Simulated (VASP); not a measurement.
# HC4 in VASP: a series of runs

HC4 is run at these levels: r2SCAN; tasks: single point.

All numbers are computed with VASP 6.6.1; they aren't measurements. Logs are shortened: lines on timing, memory, paths and dates and some standing lists are left out, and cuts for length are marked.

## Step 1: The cell of the first run

The cell holds a slab with vacuum, 10 atoms: a = 2.522 Å, b = 2.522 Å, c = 19.915 Å, α = 90.00°, β = 90.00°, γ = 60.00°.

## Step 2: Single point, r2SCAN

POSCAR reads:

```
HC4
1.0
    2.5222496682      0.0000000000      0.0000000000
    1.2611248341      2.1843322873      0.0000000000
    0.0000000000      0.0000000000     19.9150770000
C H
8 2
Direct
    0.0000000000      0.0000000000      0.3333737095
    0.3333333333      0.3333333333      0.3578130676
    0.3333333333      0.3333333333      0.4355421567
    0.6666666667      0.6666666667      0.4612798637
    0.6666666667      0.6666666667      0.5387201363
    0.0000000000      0.0000000000      0.5644578433
    0.0000000000      0.0000000000      0.6421869324
    0.3333333333      0.3333333333      0.6666262905
    0.3333333333      0.3333333333      0.7300169999
    0.0000000000      0.0000000000      0.2780171142
```

INCAR.step1 reads:

```
PREC = Accurate
ENCUT = 580
ISMEAR = 0
SIGMA = 0.01
LREAL = False
LASPH = True
NELM = 120
NBANDS = 28
GGA = PE
ALGO = Normal
EDIFF = 1E-5
LWAVE = True
LCHARG = False
GGA_COMPAT = False
NELMDL = -8
```

INCAR.step2 reads:

```
PREC = Accurate
ENCUT = 580
EDIFF = 1E-6
ISMEAR = 0
SIGMA = 0.01
LREAL = False
LASPH = True
NELM = 120
ALGO = Normal
ISIF = 2
LWAVE = False
LCHARG = True
METAGGA = R2SCAN
LMIXTAU = True
LELF = True
LVHAR = True
NBANDS = 28
ISTART = 1
GGA_COMPAT = False
```

KPOINTS reads:

```
Automatic mesh
0
Gamma
  8 8 1
```

Potentials or basis: VASP PAW PBE potentials, release 64 (C, H).

Started as:

```sh
cat potpaw_PBE.64/C/POTCAR potpaw_PBE.64/H/POTCAR > POTCAR
cp INCAR.step1 INCAR
mpirun -np 1 vasp_std > vasp.out
cp INCAR.step2 INCAR
mpirun -np 1 vasp_std > vasp.out
```

OUTCAR:

```text
PREC = Accurate
   ENCUT = 580
   EDIFF = 1E-6
   ISMEAR = 0
   LREAL = False
   LASPH = True
   NELM = 120
   ISIF = 2
   METAGGA = R2SCAN
   ISTART = 1

 ion  position               nearest neighbor table
   1  0.000  0.000  0.333-  10 1.10   2 1.54   2 1.54   2 1.54
   2  0.333  0.333  0.358-   1 1.54   1 1.54   1 1.54   3 1.55
   3  0.333  0.333  0.436-   4 1.54   4 1.54   4 1.54   2 1.55
   4  0.667  0.667  0.461-   5 1.54   3 1.54   3 1.54   3 1.54
   5  0.667  0.667  0.539-   4 1.54   6 1.54   6 1.54   6 1.54
   6  0.000  0.000  0.564-   5 1.54   5 1.54   5 1.54   7 1.55
   7  0.000  0.000  0.642-   8 1.54   8 1.54   8 1.54   6 1.55
   8  0.333  0.333  0.667-   9 1.26   7 1.54   7 1.54   7 1.54
   9  0.333  0.333  0.730-   8 1.26
  10  0.000  0.000  0.278-   1 1.10

  LATTYP: Found a hexagonal cell.
 ALAT       =     2.5222496682
 C/A-ratio  =     7.8957595877

  Lattice vectors:

 A1 = (  -1.2611248341,  -2.1843322873,   0.0000000000)
 A2 = (   2.5222496682,   0.0000000000,   0.0000000000)
 A3 = (   0.0000000000,   0.0000000000,  19.9150770000)

Analysis of symmetry for initial positions (statically):
=====================================================================
 Subroutine PRICEL returns:
 Original cell was already a primitive cell.

 Routine SETGRP: Setting up the symmetry group for a
 hexagonal supercell.

 Subroutine GETGRP returns: Found  6 space group operations
 (whereof  6 operations were pure point group operations)
 out of a pool of 24 trial point group operations.

The static configuration has the point symmetry C_3v.

Analysis of symmetry for dynamics (positions and initial velocities):
=====================================================================
 Subroutine PRICEL returns:
 Original cell was already a primitive cell.

 Routine SETGRP: Setting up the symmetry group for a
 hexagonal supercell.

 Subroutine GETGRP returns: Found  6 space group operations
 (whereof  6 operations were pure point group operations)
 out of a pool of 24 trial point group operations.

The dynamic configuration has the point symmetry C_3v.

 Subroutine INISYM returns: Found  6 space group operations
 (whereof  6 operations are pure point group operations),
 and found     1 'primitive' translations

----------------------------------------------------------------------------------------

                                     Primitive cell

  volume of cell :     109.7208

  direct lattice vectors                    reciprocal lattice vectors
     2.522249668  0.000000000  0.000000000     0.396471457 -0.228902902  0.000000000
     1.261124834  2.184332287  0.000000000     0.000000000  0.457805804  0.000000000
     0.000000000  0.000000000 19.915077000     0.000000000  0.000000000  0.050213213

  length of vectors
     2.522249668  2.522249668 19.915077000     0.457805804  0.457805804  0.050213213

  position of ions in fractional coordinates (direct lattice)
     0.000000000  0.000000000  0.333373710
     0.333333333  0.333333333  0.357813068
     0.333333333  0.333333333  0.435542157
     0.666666667  0.666666667  0.461279864
     0.666666667  0.666666667  0.538720136
     0.000000000  0.000000000  0.564457843
     0.000000000  0.000000000  0.642186932
     0.333333333  0.333333333  0.666626290
     0.333333333  0.333333333  0.730017000
     0.000000000  0.000000000  0.278017114

  ion indices of the primitive-cell ions
   primitive index   ion index
                 1           1
                 2           2
                 3           3
                 4           4
                 5           5
                 6           6
                 7           7
                 8           8
                 9           9
                10          10

----------------------------------------------------------------------------------------

 KPOINTS: Automatic mesh

Automatic generation of k-mesh.
 Grid dimensions read from file:
 generate k-points for:    8    8    1

 Generating k-lattice:

  Cartesian coordinates                     Fractional coordinates (reciprocal lattice)
     0.049558932 -0.028612863  0.000000000     0.125000000 -0.000000000  0.000000000
     0.000000000  0.057225726  0.000000000     0.000000000  0.125000000  0.000000000
     0.000000000  0.000000000  0.050213213     0.000000000  0.000000000  1.000000000

  Length of vectors
     0.057225726  0.057225726  0.050213213

  Shift w.r.t. Gamma in fractional coordinates (k-lattice)
     0.000000000  0.000000000  0.000000000

 Subroutine IBZKPT returns following result:
 ===========================================

 Found     10 irreducible k-points:

 Following reciprocal coordinates:
            Coordinates               Weight
  0.000000  0.000000  0.000000      1.000000
  0.125000 -0.000000  0.000000      6.000000
  0.250000 -0.000000  0.000000      6.000000
  0.375000 -0.000000  0.000000      6.000000
  0.500000 -0.000000  0.000000      3.000000
  0.250000  0.125000  0.000000      6.000000
  0.375000  0.125000  0.000000     12.000000
  0.500000  0.125000  0.000000     12.000000
  0.500000  0.250000  0.000000      6.000000
 -0.375000  0.250000  0.000000      6.000000
   k-points           NKPTS =     10   k-points in BZ     NKDIM =     10   number of bands    NBANDS=     28
   number of dos      NEDOS =    301   number of ions     NIONS =     10
   total plane-waves  NPLWV =  64000
   dimension x,y,z NGX =    20 NGY =   20 NGZ =  160
   dimension x,y,z NGXF=    40 NGYF=   40 NGZF=  320
   ions per type =               8   2
   NGX,Y,Z   is equivalent  to a cutoff of  13.18, 13.18, 13.36 a.u.
   NGXF,Y,Z  is equivalent  to a cutoff of  26.36, 26.36, 26.71 a.u.
 SYSTEM =  unknown system
   PREC   = accura    normal or accurate (medium, high low for compatibility)
   ISTART =      1    job   : 0-new  1-cont  2-samecut
   ICHARG =      0    charge: 1-file 2-atom 10-const
   ISPIN  =      1    spin polarized calculation?
   LNONCOLLINEAR =      F non collinear calculations
   LSORBIT =      F    spin-orbit coupling
   LASPH  =      T    aspherical Exc in radial PAW
   ENCUT  =  580.0 eV  42.63 Ry    6.53 a.u.   4.95  4.95 39.11*2*pi/ulx,y,z
   NELM   =    120;   NELMIN=  2; NELMDL=  0     # of ELM steps
   EDIFF  = 0.1E-05   stopping-criterion for ELM
   LREAL  =      F    real-space projection
   EDIFFG = 0.1E-04   stopping-criterion for IOM
   NSW    =      0    number of steps for IOM
   IBRION =     -1    ionic relax: 0-MD 1-quasi-New 2-CG
   NFREE  =      0    steps in history (QN), initial steepest desc. (CG)
   ISIF   =      2    stress and relaxation
   ISYM   =      2    0-nonsym 1-usesym 2-fastsym
   POTIM  = 0.5000    time-step for ionic-motion
   TEBEG  =    0.0;   TEEND  =   0.0 temperature during run
   PSTRESS=    0.0 pullay stress
   NELECT =      34.0000    total number of electrons
   NUPDOWN=      -1.0000    fix difference up-down
   EMIN   =  10.00;   EMAX   =-10.00  energy-range for DOS
   EFERMI =   0.00;   METHOD = LEGACY
   ISMEAR =     0;   SIGMA  =   0.01  broadening in eV -4-tet -1-fermi 0-gaus
   EFERMI_NEDOS =   21; number of points for ismear=-14 and -15
   IALGO  =     38    algorithm
   IMIX   =      4    mixing-type and parameters
     AMIX     =   0.40;   BMIX     =  1.00
     AMIX_MAG =   1.60;   BMIX_MAG =  1.00
  volume/ion in A,a.u.               =      10.97        74.04
  Fermi-wavevector in a.u.,A,eV,Ry     =   1.107826  2.093488 16.698136  1.227278
  Thomas-Fermi vector in A             =   2.244345
   LORBIT       =      0    0 simple, 1 ext, 2 COOP (PROOUT), +10 PAW based schemes
   METAGGA = R2SCAN    functional components
   LHFCALC =     F    Hartree Fock is set to
   AEXX    =    0.0000 exact exchange contribution
   IVDW    =     0    specifies the selected vdW correction
   LEPSILON=     F    determine dielectric tensor
   LRPA    =     F    only Hartree local field effects (RPA)
 non-spin polarized calculation
 Gauss-broadening in eV      SIGMA  =   0.01
  energy-cutoff  :      580.00
  volume of cell :      109.72
 maximum number of plane-waves:      3535
   NGX =  9   NGY =  9   NGZ = 79

 number of electron      33.9999998 magnetization

 Free energy of the ion-electron system (eV)
  ---------------------------------------------------
  ext. energy  EPLUGINS =         0.00000000
  ---------------------------------------------------
  free energy    TOTEN  =       -85.92665923 eV

  energy without entropy =      -85.92665923  energy(sigma->0) =      -85.92665923

 E-fermi :   1.8656     XC(G=0):  -7.2234

 val. band max:        1.7588742131   @ k =   0.0000   0.0000   0.0000
 cond. band min:       5.1027346629   @ k =   0.0000   0.0000   0.0000
 fundamental gap:      3.3438604498
 Fermi energy:         1.8656378610

 k-point     1 :       0.0000    0.0000    0.0000
  band No.  band energies     occupation
      1     -20.2415      2.00000
      2     -19.2169      2.00000
      3     -17.5998      2.00000
      4     -15.6690      2.00000
      5     -10.9942      2.00000
      6      -8.4590      2.00000
[... 20 lines left out ...]
     27       9.7502      0.00000
     28      10.6388      0.00000

 k-point     2 :       0.1250   -0.0000    0.0000
  band No.  band energies     occupation
      1     -19.8415      2.00000
      2     -18.8212      2.00000
      3     -17.2127      2.00000
      4     -15.2966      2.00000
      5     -10.6426      2.00000
      6      -8.1424      2.00000
[... 240 lines left out ...]
 k-point    10 :      -0.3750    0.2500    0.0000
  band No.  band energies     occupation
      1     -13.5277      2.00000
      2     -13.2374      2.00000
      3     -12.5753      2.00000
      4     -11.4345      2.00000
      5     -10.9059      2.00000
      6     -10.2300      2.00000
[... 20 lines left out ...]
     27      13.8030      0.00000
     28      14.2874      0.00000

------------------------ aborting loop because EDIFF is reached ----------------------------------------

  FORCE on cell =-STRESS in cart. coord.  units (eV):
  Direction    XX          YY          ZZ          XY          YZ          ZX
  --------------------------------------------------------------------------------------
  -------------------------------------------------------------------------------------
  Total       -0.4956285     -0.4956285     -3.9425949      0.0000000     -0.0000000      0.0000000
  in kB       -7.2373246     -7.2373246    -57.5710259      0.0000000     -0.0000000      0.0000000
  external PRESSURE =     -24.0152250 kB  Pullay stress =       0.0000000 kB

 VOLUME and BASIS-vectors are now :
 -----------------------------------------------------------------------------
  energy-cutoff  :      580.00
  volume of cell :      109.72
      direct lattice vectors                 reciprocal lattice vectors
     2.522249668  0.000000000  0.000000000     0.396471457 -0.228902902  0.000000000
     1.261124834  2.184332287  0.000000000     0.000000000  0.457805804  0.000000000
     0.000000000  0.000000000 19.915077000     0.000000000  0.000000000  0.050213213

 POSITION                                       TOTAL-FORCE (eV/Angst)
 -----------------------------------------------------------------------------------
      0.00000      0.00000      6.63916        -0.000000     -0.000000      0.012520
      1.26112      0.72811      7.12587        -0.000000     -0.000000      0.000435
      1.26112      0.72811      8.67386         0.000000     -0.000000     -0.000431
      2.52225      1.45622      9.18642        -0.000000     -0.000000     -0.004802
      2.52225      1.45622     10.72865         0.000000      0.000000      0.017013
      0.00000      0.00000     11.24122        -0.000000     -0.000000     -0.082524
      0.00000      0.00000     12.78920        -0.000000     -0.000000      0.646714
      1.26112      0.72811     13.27591        -0.000000     -0.000000      2.541689
      1.26112      0.72811     14.53834        -0.000000     -0.000000     -3.077259
      0.00000      0.00000      5.53673        -0.000000     -0.000000     -0.053355
 -----------------------------------------------------------------------------------
    total drift:                                0.000000      0.000000      0.000066

  FREE ENERGIE OF THE ION-ELECTRON SYSTEM (eV)
  ---------------------------------------------------
  free  energy   TOTEN  =       -85.9266592259 eV

  energy  without entropy=      -85.9266592259  energy(sigma->0) =      -85.92665923
```

Wall time 3.6 min (1 thread of AMD EPYC (Zen 3), shared host); peak memory 0.23 GiB.

What came out:

```
Free energy            : -85.9267 eV
Largest force          : 3.077 eV/Å
Band gap on the k mesh : 3.34 eV
```

Forces in eV/Å, atoms in the order of the input:
```
C    0.000  0.000  0.013
C    0.000  0.000  0.000
C    0.000  0.000  0.000
C    0.000  0.000 -0.005
C    0.000  0.000  0.017
C    0.000  0.000 -0.083
C    0.000  0.000  0.647
C    0.000  0.000  2.542
H    0.000  0.000 -3.077
H    0.000  0.000 -0.053
```

Caveat: there is no dipole correction, which matters where the two faces differ; the PAW data sets were made with another functional, which shifts forces and pressure a little.

## Step 3: Single point, r2SCAN

POSCAR, as its differences from that of step 2:

```diff
@@ -16,3 +16,3 @@
     0.3333333333      0.3333333333      0.6666262905
-    0.3333333333      0.3333333333      0.7300169999
+    0.3333333333      0.3333333333      0.7179658288
     0.0000000000      0.0000000000      0.2780171142
```

INCAR.step1 reads:

```
PREC = Accurate ; ENCUT = 580
ISMEAR = 0 ; SIGMA = 0.01
LREAL = F ; LASPH = T
NELM = 120 ; NBANDS = 28
GGA = PE ; ALGO = Normal
EDIFF = 1E-5 ; LWAVE = T
LCHARG = F ; GGA_COMPAT = F
NELMDL = -8
```

INCAR.step2 reads:

```
PREC = Accurate ; ENCUT = 580
EDIFF = 1E-6 ; ISMEAR = 0
SIGMA = 0.01 ; LREAL = F
LASPH = T ; NELM = 120
ALGO = Normal ; ISIF = 2
LWAVE = F ; LCHARG = T
METAGGA = R2SCAN ; LMIXTAU = T
LELF = T ; LVHAR = T
NBANDS = 28 ; ISTART = 1
GGA_COMPAT = F
```

KPOINTS is that of step 2.

Potentials or basis: VASP PAW PBE potentials, release 64 (C, H).

Started as:

```sh
cat potpaw_PBE.64/C/POTCAR potpaw_PBE.64/H/POTCAR > POTCAR
cp INCAR.step1 INCAR
mpirun -np 1 vasp_std > vasp.out
cp INCAR.step2 INCAR
mpirun -np 1 vasp_std > vasp.out
```

Wall time 4.9 min (1 thread of Intel Xeon (Emerald Rapids), shared host); peak memory 0.26 GiB.

Results (log left out):

```yaml
Free_energy: -86.0893 eV
Largest_force: 3.142 eV/Å
Band_gap_on_the_k_mesh: 3.20 eV
```

Forces in eV/Å, atoms in the order of the input:
```
C    0.000  0.000  0.027
C    0.000  0.000 -0.005
C    0.000  0.000  0.001
C    0.000  0.000  0.001
C    0.000  0.000 -0.004
C    0.000  0.000  0.034
C    0.000  0.000 -0.296
C    0.000  0.000 -2.836
H    0.000  0.000  3.142
H    0.000  0.000 -0.065
```

Levels at points of the mesh, in eV from the valence-band top:
| k point | band 13 | band 14 | band 15 | band 16 | band 17 | band 18 | band 19 | band 20 | band 21 | band 22 |
| --- | --- | --- | --- | --- | --- | --- | --- | --- | --- | --- |
| (0.00, 0.00, 0.00) | -1.02 | -0.91 | -0.91 | 0.00 | 0.00 | 3.20 | 3.28 | 4.72 | 5.91 | 6.79 |
| (0.50, 0.00, 0.00) | -5.25 | -4.86 | -4.13 | -3.18 | -3.04 | 5.59 | 5.97 | 6.44 | 7.47 | 7.71 |

Caveat: there is no dipole correction, which matters where the two faces differ; the PAW data sets were made with another functional, which shifts forces and pressure a little.
